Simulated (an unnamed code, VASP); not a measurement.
## Two plane-wave programs on CaPb3S4

File INCAR:

```
SYSTEM = CaPb3S4
PREC = Accurate ; ENCUT = 520
EDIFF = 1E-6 ; ISMEAR = 0
SIGMA = 0.01 ; LREAL = .FALSE.
LASPH = .TRUE. ; NELM = 100
ALGO = Normal ; ISIF = 2
LWAVE = .FALSE. ; LCHARG = .TRUE.
GGA = PE ; LELF = .TRUE.
LVHAR = .TRUE. ; NBANDS = 48
```

Contents of KPOINTS:

```
regular mesh
0
G
  4 4 4
  0 0 0
```

POSCAR

```
CaPb3S4
1.0
    6.0115391506      0.0000000000      0.0000000000
    0.0000000000      6.0115391506      0.0000000000
    0.0000000000      0.0000000000      6.0115391506
Pb S Ca
3 4 1
Direct
    0.5000000000      0.0000000000      0.0000000000
    0.0000000000      0.5000000000      0.0000000000
    0.0000000000      0.0000000000      0.5000000000
    0.0000000000      0.5000000000      0.5000000000
    0.5000000000      0.0000000000      0.5000000000
    0.5000000000      0.5000000000      0.0000000000
    0.0000000000      0.0000000000      0.0000000000
    0.5000000000      0.5000000000      0.5000000000
```

Input for the unnamed code:

```yaml
crystal:
  lattice:
    - [6.0115391506, 0.0, 0.0]
    - [0.0, 6.0115391506, 0.0]
    - [0.0, 0.0, 6.0115391506]
  atoms:
    - { symbol: Pb, position: [0.5, 0.0, 0.0] }
    - { symbol: S, position: [0.0, 0.5, 0.5] }
    - { symbol: Pb, position: [0.0, 0.5, 0.0] }
    - { symbol: S, position: [0.5, 0.0, 0.5] }
    - { symbol: Pb, position: [0.0, 0.0, 0.5] }
    - { symbol: S, position: [0.5, 0.5, 0.0] }
    - { symbol: Ca, position: [0.5, 0.5, 0.5] }
    - { symbol: S, position: [0.0, 0.0, 0.0] }
kpoints:
  mp_grid: { grid: [4, 4, 4] }
hamiltonian:
  xc: pbe
scf:
  occupations: { method: fixed }
  n_extra_bands: 6
output:
  forces: true
  stress: true
  eigenvalues: true
```

Alike in both runs: task single point; functional PBE; k mesh 4 × 4 × 4; no spin polarisation.

|  | VASP | unnamed code |
| --- | --- | --- |
| version | VASP 6.6.1 | unnamed code |
| potentials or method | VASP PAW PBE potentials, release 64 (Pb_d, S, Ca_sv) | plane waves, PAW |
| plane-wave cutoff (eV) | 520 | 420 |
| occupations | gaussian, width 0.01 eV | fixed |
| valence electrons in the cell | 76 | 76 |

The unnamed code gave:

| Quantity | Value |
| --- | --- |
| gap on the k mesh at the Fermi level (eV) | 0.56 |
| pressure (GPa) | -1.5 |

**Question.** What did VASP give for the same quantities?

**Answer.** gap on the k mesh at the Fermi level (eV): 0.57; pressure (GPa): -1.5.

Spin-orbit coupling is off throughout.

How long it took:

|  | unnamed code | VASP |
| --- | --- | --- |
| wall time | 3.1 s | not given |
| run on | 2 threads | 1 core |
| processor | Arm Neoverse V2 | Intel Xeon 6975P-C (Granite Rapids) |
| launch command | `dft run input.yaml --threads 2 --pin off --max-ram 3686MiB --backend cpu --events-out ev --progress --plain --runs-dir out` | `mpirun -np 1 vasp_std > vasp.out` |

Each run was timed once on a host shared with other jobs, which can slow it. A run may also have computed things that aren't shown. The unnamed code was a development build.
